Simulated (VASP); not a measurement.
# Zn3Se4 (P1) in VASP: further runs, part 2 of 2

VASP 6.6.1. The steps go on from the part before.

### 3 Single point, PBE (atoms taken out)

Contents of INCAR:

```
SYSTEM = Zn3Se4
  PREC = Accurate
  ENCUT = 400
  EDIFF = 1E-6
  ISMEAR = 0
  SIGMA = 0.05
  LREAL = .False.
  LASPH = .True.
  NELM = 120
  ALGO = Normal
  ISIF = 2
  LWAVE = .False.
  LCHARG = .False.
  GGA = PE
  NBANDS = 39
  GGA_COMPAT = .False.
```

Contents of KPOINTS:

```
Automatic mesh
0
Gamma
  4 4 4
  0 0 0
```

Contents of POSCAR:

```
Zn3Se4
1.0
    0.0000000000      5.7328569532      5.7328569532
    5.7328569532      0.0000000000      5.7328569532
    2.8664284766      2.8664284766      0.0000000000
Se Zn
4 3
Direct
    0.4554054848      0.3842301523      0.5664957327
    0.3675258283      0.9399986855      0.6983610498
    0.7775634446      0.4024063427      0.9422202654
    0.9098266436      0.8619899363      0.8009577140
    0.0020742712      0.0751497035      0.1472122899
    0.5546409977     -0.0080411042     -0.0472977090
    0.4329633585      0.5942665285     -0.1079496672
```

Potentials or basis: VASP PAW PBE potentials, release 64 (Se, Zn).

The run is started by

```
> cat potpaw_PBE.64/Se/POTCAR potpaw_PBE.64/Zn/POTCAR > POTCAR
> mpirun -np 1 vasp_std > vasp.out
```

OUTCAR:

```text
SYSTEM = Zn3Se4
   PREC = Accurate
   ENCUT = 400
   EDIFF = 1E-6
   ISMEAR = 0
   LREAL = .False.
   LASPH = .True.
   NELM = 120
   ISIF = 2
   GGA = PE

 ion  position               nearest neighbor table
   1  0.455  0.384  0.566-   7 2.44   7 2.52   3 2.58   6 2.63
   2  0.368  0.940  0.698-   7 2.34   6 2.49   6 2.53   5 2.58
   3  0.778  0.402  0.942-   5 2.35   7 2.48   1 2.58
   4  0.910  0.862  0.801-   5 2.30   6 2.37
   5  0.002  0.075  0.147-   4 2.30   3 2.35   2 2.58
   6  0.555  0.992  0.953-   4 2.37   2 2.49   2 2.53   1 2.63
   7  0.433  0.594  0.892-   2 2.34   1 2.44   3 2.48   1 2.52

  LATTYP: Found a base centered orthorhombic cell.
 ALAT       =     8.1074840544
 B/A-ratio  =     1.4142135624
 C/A-ratio  =     0.5000000000

  Lattice vectors:

 A1 = (  -2.8664284766,   2.8664284766,  -5.7328569532)
 A2 = (  -2.8664284766,   2.8664284766,   5.7328569532)
 A3 = (   2.8664284766,   2.8664284766,   0.0000000000)

Analysis of symmetry for initial positions (statically):
=====================================================================
 Subroutine PRICEL returns:
 Original cell was already a primitive cell.

 Routine SETGRP: Setting up the symmetry group for a
 base centered orthorhombic supercell.

 Subroutine GETGRP returns: Found  1 space group operations
 (whereof  1 operations were pure point group operations)
 out of a pool of  8 trial point group operations.

The static configuration has the point symmetry C_1 .

Analysis of symmetry for dynamics (positions and initial velocities):
=====================================================================
 Subroutine PRICEL returns:
 Original cell was already a primitive cell.

 Routine SETGRP: Setting up the symmetry group for a
 base centered orthorhombic supercell.

[... 130 lines left out ...]
   EFERMI_NEDOS =   21; number of points for ismear=-14 and -15
   IALGO  =     38    algorithm
   IMIX   =      4    mixing-type and parameters
     AMIX     =   0.40;   BMIX     =  1.00
     AMIX_MAG =   1.60;   BMIX_MAG =  1.00
  volume/ion in A,a.u.               =      26.92       181.64
  Fermi-wavevector in a.u.,A,eV,Ry     =   1.117946  2.112612 17.004604  1.249803
  Thomas-Fermi vector in A             =   2.254573
   LORBIT       =      0    0 simple, 1 ext, 2 COOP (PROOUT), +10 PAW based schemes
   GGA     = PE    functional components
   LHFCALC =     F    Hartree Fock is set to
   AEXX    =    0.0000 exact exchange contribution
   IVDW    =     0    specifies the selected vdW correction
   LEPSILON=     F    determine dielectric tensor
   LRPA    =     F    only Hartree local field effects (RPA)
 non-spin polarized calculation
 Gauss-broadening in eV      SIGMA  =   0.05
  energy-cutoff  :      400.00
  volume of cell :      188.41
 maximum number of plane-waves:      3453
 NGX is ok and might be reduce to    54
   NGX = 27   NGY = 27   NGZ = 13

 number of electron      59.9999995 magnetization

 Free energy of the ion-electron system (eV)
  ---------------------------------------------------
  ext. energy  EPLUGINS =         0.00000000
  ---------------------------------------------------
  free energy    TOTEN  =       -19.55158245 eV

  energy without entropy =      -19.55158222  energy(sigma->0) =      -19.55158234

 E-fermi :   1.6011     XC(G=0):  -8.5329

 val. band max:        1.4569091496   @ k =   0.0000   0.0000   0.0000
 cond. band min:       1.7537052104   @ k =   0.5000   0.2500   0.0000
 fundamental gap:      0.2967960608
 Fermi energy:         1.6011023798

 k-point     1 :       0.0000    0.0000    0.0000
  band No.  band energies     occupation
      1     -13.2141      2.00000
      2     -12.0457      2.00000
      3     -11.0056      2.00000
      4     -10.5866      2.00000
      5      -6.2289      2.00000
      6      -6.1185      2.00000
[... 997 lines left out ...]
     38       7.1299      0.00000
     39       7.4850      0.00000

 [... further k-points ...]
[... 5 lines left out ...]
  --------------------------------------------------------------------------------------
  -------------------------------------------------------------------------------------
  Total       -2.0277482      3.9404831      0.2583194     -0.0793773     -1.6144118      2.0892183
  in kB      -17.2429393     33.5078630      2.1966170     -0.6749842    -13.7281363     17.7656497
  external PRESSURE =       6.1538469 kB  Pullay stress =       0.0000000 kB

 VOLUME and BASIS-vectors are now :
 -----------------------------------------------------------------------------
  energy-cutoff  :      400.00
  volume of cell :      188.41
      direct lattice vectors                 reciprocal lattice vectors
     0.000000000  5.732856953  5.732856953    -0.087216549  0.087216549  0.087216549
     5.732856953  0.000000000  5.732856953     0.087216549 -0.087216549  0.087216549
     2.866428477  2.866428477  0.000000000     0.174433098  0.174433098 -0.174433098

 POSITION                                       TOTAL-FORCE (eV/Angst)
 -----------------------------------------------------------------------------------
      3.82656      4.23459      4.81351        -0.166046      0.148009      0.562434
      7.39068      4.10878      7.49585         0.582573     -0.454390      0.208793
      5.00774      7.15847      6.76460         1.001613      0.200464      0.077308
      7.23755      7.51179     10.15757         0.234943      0.660336     -0.170591
      0.85280      0.43386      0.44271        -0.968154     -0.191632     -0.514559
      8.41761      5.91053      8.86644        -0.168437      0.140508      0.230654
      5.96384      5.03912      5.88896        -0.516492     -0.503295     -0.394037
 -----------------------------------------------------------------------------------
    total drift:                               -0.001220     -0.000780      0.000184

  FREE ENERGIE OF THE ION-ELECTRON SYSTEM (eV)
  ---------------------------------------------------
  free  energy   TOTEN  =       -19.5515824496 eV

  energy  without entropy=      -19.5515822225  energy(sigma->0) =      -19.55158234
```

OSZICAR:

```text
N       E                     dE             d eps       ncg     rms          rms(c)
DAV:   1     0.396264065391E+03    0.39626E+03   -0.22770E+04  2808   0.134E+03
DAV:   2     0.261286024402E+02   -0.37014E+03   -0.35586E+03  2882   0.328E+02
DAV:   3    -0.196111369701E+02   -0.45740E+02   -0.45053E+02  3418   0.118E+02
DAV:   4    -0.209306938999E+02   -0.13196E+01   -0.13167E+01  3273   0.198E+01
DAV:   5    -0.209445349033E+02   -0.13841E-01   -0.13840E-01  3342   0.190E+00    0.896E+00
DAV:   6    -0.196448767661E+02    0.12997E+01   -0.26312E+00  3998   0.333E+01    0.666E+00
DAV:   7    -0.195605939124E+02    0.84283E-01   -0.19316E+00  3277   0.685E+00    0.244E+00
DAV:   8    -0.195520076891E+02    0.85862E-02   -0.14881E-01  3235   0.402E+00    0.950E-01
DAV:   9    -0.195503409570E+02    0.16667E-02   -0.26245E-02  3649   0.355E+00    0.169E-01
DAV:  10    -0.195509877380E+02   -0.64678E-03   -0.63421E-03  3289   0.130E+00    0.117E-01
DAV:  11    -0.195513654028E+02   -0.37766E-03   -0.11762E-03  3327   0.257E-01    0.552E-02
DAV:  12    -0.195515571925E+02   -0.19179E-03   -0.20530E-04  3172   0.125E-01    0.167E-02
DAV:  13    -0.195515739377E+02   -0.16745E-04   -0.42245E-05  3373   0.987E-02    0.983E-03
DAV:  14    -0.195515806803E+02   -0.67427E-05   -0.13656E-05  3144   0.301E-02    0.385E-03
DAV:  15    -0.195515820285E+02   -0.13482E-05   -0.24054E-06  2703   0.142E-02    0.201E-03
DAV:  16    -0.195515824496E+02   -0.42105E-06   -0.61713E-07  2299   0.944E-03
   1 F= -.19551582E+02 E0= -.19551582E+02  d E =-.227127E-06
```

stdout:

```text
POSCAR found type information on POSCAR SeZn
 POSCAR found :  2 types and       7 ions
 scaLAPACK will be used
 LDA part: xc-table for (Slater+PW92), standard interpolation
 POSCAR, INCAR and KPOINTS ok, starting setup
 FFT: planning ... GRIDC
 FFT: planning ... GRID_SOFT
 FFT: planning ... GRID
 WAVECAR not read
 entering main loop
```

Wall time 2.1 min (1 thread of AMD EPYC 9R45 (Zen 5), shared host); peak memory 0.32 GiB.

What came out:

```yaml
Free_energy: -19.5516 eV
Pressure: 0.6 GPa
Largest_force: 1.113 eV/Å
Band_gap_on_the_k_mesh: 0.30 eV
```

Forces on the atoms (eV/Å):
```
Se  -0.166  0.148  0.562
Se   0.583 -0.454  0.209
Se   1.002  0.200  0.077
Se   0.235  0.660 -0.171
Zn  -0.968 -0.192 -0.515
Zn  -0.168  0.141  0.231
Zn  -0.516 -0.503 -0.394
```

Caveat: the cell differs from its parent crystal (atoms taken out); the stress differs along the axes, from -2 to 3 GPa; forces of over 1 eV/Å act on the atoms, so gaps and moduli don't describe the material at rest.
